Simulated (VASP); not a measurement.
A run of VASP 6.6.1:

The input INCAR:

```
SYSTEM = H20CO9
PREC = Accurate
ENCUT = 520
EDIFF = 1E-6
ISMEAR = -1
SIGMA = 0.02
LREAL = .False.
LASPH = .True.
NELM = 120
ALGO = Normal
ISIF = 2
LWAVE = .False.
LCHARG = .True.
GGA = PE
IVDW = 12
LELF = .True.
LVHAR = .True.
NBANDS = 60
GGA_COMPAT = .False.
```

The input KPOINTS:

```
regular mesh
0
Gamma
  1 1 1
  0 0 0
```

Contents of POSCAR:

```
H20CO9
1.0
    6.7459970000      0.0000000000      0.0000000000
    0.0000000000      6.7459970000      0.0000000000
    0.0000000000      0.0000000000      6.7459970000
O H C
9 20 1
Direct
    0.2904982021      0.9904392190      0.8253190744
    0.8295882729      0.3091462982      0.4289655035
   -0.0125259469      0.5373557089      0.9470060541
    0.5250076453      0.6019421592      0.1704418191
    0.1928551110      0.7160839235      0.3972874580
    0.6661431957      0.7774536514      0.8615776141
    0.8317673429      0.1320190329      0.0763563933
    0.9307297350     -0.0082567484      0.6357844511
    0.4555442287      0.2382894626      0.0880818654
    0.3528759352      1.1175664620      0.8801664157
    0.4058110313      0.9225767518      0.7771868265
    0.9027279437      0.4294546825      0.4111178822
    0.8405280939      0.2411207713      0.2946339881
    0.0570264114      0.5453456324      0.8224136477
   -0.0752446228      0.4075009224      0.9621854264
    0.4414321560      0.6675810855      0.2754522423
    0.5167953677      0.6968132361      0.0558553465
    0.1157871846      0.8198639875      0.4573527086
    0.1434332094      0.6785505538      0.2703529219
    0.7350284917      0.8577383002      0.7511862220
    0.7824047357      0.7134897925      0.9184261422
    0.6815597457      0.1624518955      0.0394604385
    0.8583905389      0.0031870752      0.0273199054
    0.8994519268      0.1255559408      0.5736883666
    1.0652243101      0.0075600389      0.6980732425
    0.3242219052      0.0219241129      0.2522384756
    0.4739106762      0.3935519094      0.1099170367
    0.3355174928      0.2644086560      0.3602432672
    0.1638897853      0.2145716934      0.1736733651
    0.3086719428      0.1766084390      0.2239846831
```

Potentials or basis: VASP PAW PBE potentials, release 64 (O, H, C).

Launch:

```bash
$ cat potpaw_PBE.64/O/POTCAR potpaw_PBE.64/H/POTCAR potpaw_PBE.64/C/POTCAR > POTCAR
$ mpirun -np 1 vasp_gam > vasp.out
```

Hardware: 1 thread of Intel(R) Xeon(R) Platinum 8259CL CPU @ 2.50GHz (Skylake/Cascade Lake), on a shared host.

Problem. How long does it take, and how much memory?

Solution. Wall time 43 s on 1 thread of Intel(R) Xeon(R) Platinum 8259CL CPU @ 2.50GHz (Skylake/Cascade Lake), with other jobs on the host, peak memory 0.32 GiB. Counts: scf iterations 15, k points 1.
